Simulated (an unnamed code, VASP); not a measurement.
**Ba in VASP and in the unnamed code**

INCAR

```
ALGO     = Normal         # electronic algorithm
EDIFF    = 1E-7           # SCF threshold, eV
ENCUT    = 520            # plane-wave cutoff, eV
GGA      = PS             # functional
ISIF     = 2              # what is computed and relaxed
ISMEAR   = -1             # smearing method
LASPH    = True           # aspherical terms in the spheres
LCHARG   = False          # write CHGCAR
LREAL    = False          # projectors in reciprocal space
LWAVE    = False          # write WAVECAR
NBANDS   = 17             # bands
NELM     = 100            # most SCF steps
PREC     = Accurate       # precision mode
SIGMA    = 0.05           # smearing width, eV
```

Contents of KPOINTS:

```
k-points
0
Gamma
  9 9 9
```

The input POSCAR:

```
Ba
1.0
    0.0000000000      2.9403893908      2.9403893908
    2.9403893908      0.0000000000      2.9403893908
    2.9403893908      2.9403893908      0.0000000000
Ba
2
Direct
   -0.1250000000     -0.1250000000     -0.1250000000
    0.1250000000      0.1250000000      0.1250000000
```

Input for the unnamed code:

```yaml
crystal:
  lattice:
    - [0.0, 2.9403893908, 2.9403893908]
    - [2.9403893908, 0.0, 2.9403893908]
    - [2.9403893908, 2.9403893908, 0.0]
  atoms:
    - { symbol: Ba, position: [-0.125, -0.125, -0.125] }
    - { symbol: Ba, position: [0.125, 0.125, 0.125] }
kpoints:
  mp_grid: { grid: [9, 9, 9] }
scf:
  occupations: { method: fermi_dirac, width: 0.05 }
hamiltonian:
  xc: pbesol
  pseudopotentials: { kind: all_electron, lapw: { basis_error: 0.001 } }
output:
  forces: true
  stress: true
  eigenvalues: true
  populations: true
```

Change from the starting cell: volume scaled by 0.5, LAPW.

Alike in both runs: task single point; functional PBEsol; k mesh 9 × 9 × 9; occupations fermi-dirac, width 0.05 eV; no spin polarisation.

```csv
,VASP,unnamed code
version,VASP 6.6.1,unnamed code
potentials or method,"VASP PAW PBE potentials, release 64 (Ba_sv), cutoff 520 eV","all-electron LAPW, scalar-relativistic"
```

The unnamed code gave:

| Item | Value |
| --- | --- |
| pressure (GPa) | 71.4 |

**Question.** Estimate VASP's values.

**Answer.** Pressure (GPa): 85.1.

VASP's potentials were made for PBE, not for PBEsol. The pressures are high and differ by over a tenth, so treat them with care. The unnamed code ran all-electron here, and VASP with PAW potentials.

Neither program's run includes spin-orbit coupling. Noted on VASP's run: the cell as given lies far from equilibrium.

Time and hardware:

- unnamed code: 17 s of wall time on 1 thread of an Arm Neoverse V1, started by `dft run input.yaml --threads 1 --pin off --max-ram 2048MiB --backend cpu --events-out ev --progress --plain --runs-dir out`.

Each run was timed once on a shared host, so it is rough. A time includes anything else that the run computed. The unnamed code was a development build. These times show the scale of the cost.
